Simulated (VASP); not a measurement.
# Zn2Sn5N (P4/mmm) in VASP: relaxation of cell and atoms with PBE

Aim: the relaxation of cell and atoms of Zn2Sn5N with PBE.

Everything below comes from runs of VASP 6.6.1. Logs are shortened: lines on timing, memory, paths and dates and some standing lists are left out, and cuts for length are marked.

## Step 1: The cell of the first run

It takes space group P4/mmm (No. 123, tetragonal). Conventional cell: a = 5.834 Å, b = 5.834 Å, c = 5.763 Å, α = 90.00°, β = 90.00°, γ = 90.00°. Within 3.8 Å of Zn (site symmetry 4/mmm) lie 2 N at 2.88 Å. Zn (site symmetry 4/mmm) has 4 Sn at 1.67 Å within 2.2 Å. Within 2.2 Å of Sn (site symmetry m2m) lie 1 Zn at 1.67 Å. Sn (site symmetry 4/mmm) has 2 Zn at 2.88 Å and 8 Sn at 3.33 Å within 3.8 Å. N (site symmetry 4/mmm) has 2 Zn at 2.88 Å and 8 Sn at 3.17 Å within 3.8 Å.

The cell was generated, and may not be a known phase.

## Step 2: Relaxation of cell and atoms, PBE

INCAR reads:

```
SYSTEM = Zn2Sn5N
ALGO = Normal
EDIFF = 1E-7
EDIFFG = -0.08
ENCUT = 1330
GGA = PE
GGA_COMPAT = .FALSE.
IBRION = 2
ISIF = 3
ISMEAR = 0
LASPH = .TRUE.
LCHARG = .FALSE.
LREAL = .FALSE.
LWAVE = .FALSE.
NELM = 120
NELMIN = 4
NSW = 36
PREC = Accurate
SIGMA = 0.2
```

KPOINTS reads:

```
k-points
0
G
  3 3 3
  0 0 0
```

POSCAR reads:

```
Zn2Sn5N
1.0
    5.8341717100      0.0000000000      0.0000000000
    0.0000000000      5.8341717100      0.0000000000
    0.0000000000      0.0000000000      5.7627050500
Zn Sn N
2 5 1
Direct
    0.5000000000      0.5000000000      0.0000000000
    0.0000000000      0.0000000000      0.5000000000
    0.7129857000      0.0000000000      0.5000000000
    0.2870143000      0.0000000000      0.5000000000
    0.0000000000      0.2870143000      0.5000000000
    0.0000000000      0.7129857000      0.5000000000
    0.0000000000      0.0000000000      0.0000000000
    0.5000000000      0.5000000000      0.5000000000
```

Potentials or basis: VASP PAW PBE potentials, release 64 (Zn, Sn_d, N_h).

On the command line:

```console
$ cat potpaw_PBE.64/Zn/POTCAR potpaw_PBE.64/Sn_d/POTCAR potpaw_PBE.64/N_h/POTCAR > POTCAR
$ mpirun -np 1 vasp_std > vasp.out
```

OUTCAR:

```text
SYSTEM = Zn2Sn5N
   EDIFF = 1E-7
   EDIFFG = -0.08
   ENCUT = 1330
   GGA = PE
   IBRION = 2
   ISIF = 3
   ISMEAR = 0
   LASPH = .TRUE.
   LREAL = .FALSE.
   NELM = 120
   NELMIN = 4
   NSW = 36
   PREC = Accurate

 ion  position               nearest neighbor table
   1  0.500  0.500  0.000-
   2  0.000  0.000  0.500-   3 1.67   4 1.67   5 1.67   6 1.67   7 2.88   7 2.88
   3  0.713  0.000  0.500-   2 1.67   5 2.37   6 2.37   4 2.49   7 3.33   7 3.33   4 3.35
   4  0.287  0.000  0.500-   2 1.67   5 2.37   6 2.37   3 2.49   7 3.33   7 3.33   3 3.35
   5  0.000  0.287  0.500-   2 1.67   3 2.37   4 2.37   6 2.49   7 3.33   7 3.33   6 3.35
   6  0.000  0.713  0.500-   2 1.67   3 2.37   4 2.37   5 2.49   7 3.33   7 3.33   5 3.35
   7  0.000  0.000  0.000-   2 2.88   2 2.88   4 3.33   5 3.33   6 3.33   3 3.33   3 3.33   4 3.33
                             5 3.33   6 3.33
   8  0.500  0.500  0.500-

 -----------------------------------------------------------------------------
|                                                                             |
|           W    W    AA    RRRRR   N    N  II  N    N   GGGG   !!!           |
|           W    W   A  A   R    R  NN   N  II  NN   N  G    G  !!!           |
|           W    W  A    A  R    R  N N  N  II  N N  N  G       !!!           |
|           W WW W  AAAAAA  RRRRR   N  N N  II  N  N N  G  GGG   !            |
|           WW  WW  A    A  R   R   N   NN  II  N   NN  G    G                |
|           W    W  A    A  R    R  N    N  II  N    N   GGGG   !!!           |
|                                                                             |
|     The distance between some ions is very small. Please check the          |
|     nearest-neighbor list in the OUTCAR file.                               |
|     I HOPE YOU KNOW WHAT YOU ARE DOING!                                     |
|                                                                             |
 -----------------------------------------------------------------------------

  LATTYP: Found a simple tetragonal cell.
 ALAT       =     5.8341717100
 C/A-ratio  =     0.9877503331

  Lattice vectors:

 A1 = (   5.8341717100,   0.0000000000,   0.0000000000)
 A2 = (   0.0000000000,   5.8341717100,   0.0000000000)
 A3 = (   0.0000000000,   0.0000000000,   5.7627050500)

Analysis of symmetry for initial positions (statically):
=====================================================================
 Subroutine PRICEL returns:
 Original cell was already a primitive cell.

 Routine SETGRP: Setting up the symmetry group for a
 simple tetragonal supercell.

 Subroutine GETGRP returns: Found 16 space group operations
 (whereof 16 operations were pure point group operations)
 out of a pool of 16 trial point group operations.

The static configuration has the point symmetry D_4h.

Analysis of symmetry for dynamics (positions and initial velocities):
=====================================================================
 Subroutine PRICEL returns:
[... 95 lines left out ...]
   ICHARG =      2    charge: 1-file 2-atom 10-const
   ISPIN  =      1    spin polarized calculation?
   LNONCOLLINEAR =      F non collinear calculations
   LSORBIT =      F    spin-orbit coupling
   LASPH  =      T    aspherical Exc in radial PAW
   ENCUT  = 1330.0 eV  97.75 Ry    9.89 a.u.  17.35 17.35 17.14*2*pi/ulx,y,z
   NELM   =    120;   NELMIN=  4; NELMDL= -5     # of ELM steps
   EDIFF  = 0.1E-06   stopping-criterion for ELM
   LREAL  =      F    real-space projection
   EDIFFG = -.8E-01   stopping-criterion for IOM
   NSW    =     36    number of steps for IOM
   IBRION =      2    ionic relax: 0-MD 1-quasi-New 2-CG
   NFREE  =      1    steps in history (QN), initial steepest desc. (CG)
   ISIF   =      3    stress and relaxation
   ISYM   =      2    0-nonsym 1-usesym 2-fastsym
   POTIM  = 0.5000    time-step for ionic-motion
   TEBEG  =    0.0;   TEEND  =   0.0 temperature during run
   PSTRESS=    0.0 pullay stress
   NELECT =      99.0000    total number of electrons
   NUPDOWN=      -1.0000    fix difference up-down
   EMIN   =  10.00;   EMAX   =-10.00  energy-range for DOS
   EFERMI =   0.00;   METHOD = LEGACY
   ISMEAR =     0;   SIGMA  =   0.20  broadening in eV -4-tet -1-fermi 0-gaus
   EFERMI_NEDOS =   21; number of points for ismear=-14 and -15
   IALGO  =     38    algorithm
   IMIX   =      4    mixing-type and parameters
     AMIX     =   0.40;   BMIX     =  1.00
     AMIX_MAG =   1.60;   BMIX_MAG =  1.00
  volume/ion in A,a.u.               =      24.52       165.46
  Fermi-wavevector in a.u.,A,eV,Ry     =   1.303442  2.463148 23.115759  1.698960
  Thomas-Fermi vector in A             =   2.434444
   LORBIT       =      0    0 simple, 1 ext, 2 COOP (PROOUT), +10 PAW based schemes
   GGA     = PE    functional components
   LHFCALC =     F    Hartree Fock is set to
   AEXX    =    0.0000 exact exchange contribution
   IVDW    =     0    specifies the selected vdW correction
   LEPSILON=     F    determine dielectric tensor
   LRPA    =     F    only Hartree local field effects (RPA)
 conjugate gradient relaxation of ions
 non-spin polarized calculation
 Gauss-broadening in eV      SIGMA  =   0.20
  energy-cutoff  :     1330.00
  volume of cell :      196.15
 maximum number of plane-waves:     21631
 NGX is ok and might be reduce to    70

--------------------------------------- Ionic step        1  -------------------------------------------

 number of electron      99.0000006 magnetization

 Free energy of the ion-electron system (eV)
  ---------------------------------------------------
  ext. energy  EPLUGINS =         0.00000000
  ---------------------------------------------------
  free energy    TOTEN  =        27.89348712 eV

  energy without entropy =       28.06117076  energy(sigma->0) =       27.97732894

 E-fermi :   6.1256     XC(G=0):  -9.5034

 val. band max:        6.1117853521   @ k =   0.3333   0.0000   0.3333
 cond. band min:       6.1504636445   @ k =   0.3333   0.0000   0.0000
 fundamental gap:      0.0386782924
 Fermi energy:         6.1255738802
[... 871 lines left out ...]
     58       1.9259      0.00000
     59       2.9196      0.00000

[... ionic steps 4 to 19 ...]

--------------------------------------- Ionic step       20  -------------------------------------------

 number of electron      98.9999989 magnetization

------------------------ aborting loop because EDIFF is reached ----------------------------------------
[... 79 lines left out ...]
--------------------------------------- Ionic step       22  -------------------------------------------

 number of electron      98.9999986 magnetization

 Free energy of the ion-electron system (eV)
  ---------------------------------------------------
  ext. energy  EPLUGINS =         0.00000000
  ---------------------------------------------------
  free energy    TOTEN  =       -20.27533842 eV

  energy without entropy =      -20.17277168  energy(sigma->0) =      -20.22405505

 E-fermi :   2.1408     XC(G=0):  -7.7621

 val. band max:        2.1312534715   @ k =   0.3333   0.3333   0.0000
 cond. band min:       2.2846706360   @ k =   0.3333   0.0000   0.3333
 fundamental gap:      0.1534171645
 Fermi energy:         2.1407785708
[... 405 lines left out ...]
  FREE ENERGIE OF THE ION-ELECTRON SYSTEM (eV)
  ---------------------------------------------------
  free  energy   TOTEN  =       -20.2753384156 eV

  energy  without entropy=      -20.1727716780  energy(sigma->0) =      -20.22405505

 reached required accuracy - stopping structural energy minimisation
```

CONTCAR:

```text
Zn2Sn5N
   1.00000000000000
     8.0668825346299862    0.0000000000000000    0.0000000000000000
     0.0000000000000000    8.0668825346299862    0.0000000000000000
    -0.0000000000000000    0.0000000000000000    4.6947785159177915
  Zn              Sn              N
     2     5     1
Direct
     0.5000000000000000    0.5000000000000000    0.0000000000000000
     0.0000000000000000    0.0000000000000000    0.5000000000000000
     0.3225368367806561    0.0000000000000000    0.5000000000000000
     0.6774631632193443    0.0000000000000000    0.5000000000000000
     0.0000000000000000    0.6774631632193443    0.5000000000000000
     0.0000000000000000    0.3225368367806561    0.5000000000000000
     0.0000000000000000    0.0000000000000000    0.0000000000000000
     0.5000000000000000    0.5000000000000000    0.5000000000000000

  0.00000000E+00  0.00000000E+00  0.00000000E+00
  0.00000000E+00  0.00000000E+00  0.00000000E+00
  0.00000000E+00  0.00000000E+00  0.00000000E+00
  0.00000000E+00  0.00000000E+00  0.00000000E+00
  0.00000000E+00  0.00000000E+00  0.00000000E+00
  0.00000000E+00  0.00000000E+00  0.00000000E+00
  0.00000000E+00  0.00000000E+00  0.00000000E+00
  0.00000000E+00  0.00000000E+00  0.00000000E+00
```

Wall time 1.7 h (1 thread of Intel Xeon 6975P-C (Granite Rapids), shared host); peak memory 0.96 GiB.

What came out:

```yaml
Free_energy: -20.2753 eV
Relaxed_volume: 38.19 Å³/atom
Relaxed_cell: a = 8.067 Å, b = 8.067 Å, c = 4.695 Å, α = 90.00°, β = 90.00°, γ = 90.00°
Space_group_after_relaxing_to_0.1_Å: P4/mmm (No. 123)
Pressure_after_relaxing: 0.0 GPa
Band_gap_on_the_k_mesh: zero (an odd number of electrons rules out a gap without spin polarisation)
```

Forces on the atoms (eV/Å):
```
Zn   0.000  0.000  0.000
Zn   0.000  0.000  0.000
Sn   0.002  0.000  0.000
Sn  -0.002  0.000  0.000
Sn   0.000 -0.002  0.000
Sn   0.000  0.002  0.000
Sn   0.000  0.000  0.000
N    0.000  0.000  0.000
```

Final structure:
```
Zn Sn N
1.0
     8.06688    0.00000    0.00000
     0.00000    8.06688    0.00000
     0.00000    0.00000    4.69478
Zn Sn N
2 5 1
Direct
  0.50000 0.50000 0.00000
  0.00000 0.00000 0.50000
  0.32254 0.00000 0.50000
  0.67746 0.00000 0.50000
  0.00000 0.67746 0.50000
  0.00000 0.32254 0.50000
  0.00000 0.00000 0.00000
  0.50000 0.50000 0.50000
```

Caveat: the k points lie up to 0.45 Å⁻¹ apart in the final cell, too coarse for converged energies and pressures of a metal; the volume moved by over 15 % at a fixed basis, so the end points are rough; spin-orbit coupling is left out, which moves the levels of the heavy elements.

The gap in the log of VASP goes by the Fermi energy; the results here count the filled bands.